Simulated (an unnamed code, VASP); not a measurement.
# Two plane-wave programs on Ga4AsP3

The input INCAR:

```
PREC = Accurate ; ENCUT = 520
EDIFF = 1E-7 ; ISMEAR = -1
SIGMA = 0.02 ; LREAL = False
LASPH = True ; NELM = 100
ALGO = Normal ; ISIF = 2
LWAVE = False ; LCHARG = False
GGA = PE ; NBANDS = 46
```

Contents of KPOINTS:

```
regular mesh
0
Gamma
  6 6 6
```

The input POSCAR:

```
Ga4AsP3
1.0
    5.5040447875      0.0000000000      0.0000000000
    0.0000000000      5.5040447875      0.0000000000
    0.0000000000      0.0000000000      5.5040447875
P Ga As
3 4 1
Direct
    0.5000000000      0.0000000000      0.0000000000
    0.0000000000      0.5000000000      0.0000000000
    0.0000000000      0.0000000000      0.5000000000
    0.2458135314      0.7541864686      0.7541864686
    0.7541864686      0.2458135314      0.7541864686
    0.7541864686      0.7541864686      0.2458135314
    0.2458135314      0.2458135314      0.2458135314
    0.5000000000      0.5000000000      0.5000000000
```

Input for the unnamed code:

```yaml
crystal:
  lattice:
    - [5.5040447875, 0.0, 0.0]
    - [0.0, 5.5040447875, 0.0]
    - [0.0, 0.0, 5.5040447875]
  atoms:
    - { symbol: P, position: [0.5, 0.0, 0.0] }
    - { symbol: Ga, position: [0.2458135314, 0.7541864686, 0.7541864686] }
    - { symbol: P, position: [0.0, 0.5, 0.0] }
    - { symbol: Ga, position: [0.7541864686, 0.2458135314, 0.7541864686] }
    - { symbol: P, position: [0.0, 0.0, 0.5] }
    - { symbol: Ga, position: [0.7541864686, 0.7541864686, 0.2458135314] }
    - { symbol: As, position: [0.5, 0.5, 0.5] }
    - { symbol: Ga, position: [0.2458135314, 0.2458135314, 0.2458135314] }
kpoints:
  mp_grid: { grid: [6, 6, 6] }
  band_path:
    path:
      - [[0.0, 0.0, 0.0], [9.717160718002e-51, 0.5, 4.19894100159e-34], [0.5, 0.5, 7.348146752782e-34], [0.0, 0.0, 0.0], [0.5, 0.5, 0.5], [9.717160718002e-51, 0.5, 4.19894100159e-34]]
      - [[0.5, 0.5, 0.5], [0.5, 0.5, 7.348146752782e-34]]
    npoints: 10
hamiltonian:
  xc: pbe
scf:
  occupations: { method: fermi_dirac, width: 0.02 }
  n_extra_bands: 6
output:
  forces: true
  stress: true
  eigenvalues: true
  write_density: true
  write_potential: true
  elf: true
  volumetric_format: npy
```

Alike in both runs: task single point; functional PBE; k mesh 6 × 6 × 6; occupations fermi-dirac, width 0.02 eV; no spin polarisation.

```csv
,VASP,unnamed code
version,VASP 6.6.1,unnamed code
potentials or method,"VASP PAW PBE potentials, release 64 (P, Ga_d, As)","plane waves, PAW"
plane-wave cutoff (eV),520,420
valence electrons in the cell,72,82
```

|  | VASP | unnamed code | unnamed code less VASP |
| --- | --- | --- | --- |
| gap on the k mesh at the Fermi level (eV) | 1.30 | 1.30 | +0.003 |
| pressure (GPa) | 2.6 | 2.6 | -0.04 |
| rms of the force components (eV/Å) | 0.027 | 0.020 | -0.0068 |

VASP's potentials hold 72 valence electrons a cell and the unnamed code's 82, so a difference there can come from the potentials and not from the codes.

Cost of the runs:

|  | unnamed code | VASP |
| --- | --- | --- |
| wall time | 13 s | not given |
| run on | 4 threads | 1 core |
| processor | Arm Neoverse V1 | AMD EPYC 9R45 (Zen 5) |
| launch command | `dft run input.yaml --threads 4 --pin off --max-ram 6451MiB --backend cpu --events-out ev --progress --plain --runs-dir out` | `mpirun -np 1 vasp_std > vasp.out` |

Each run was timed once on a host shared with other jobs, which can slow it. A run may also have computed things that aren't shown. The unnamed code was a development build. These times show the scale of the cost.
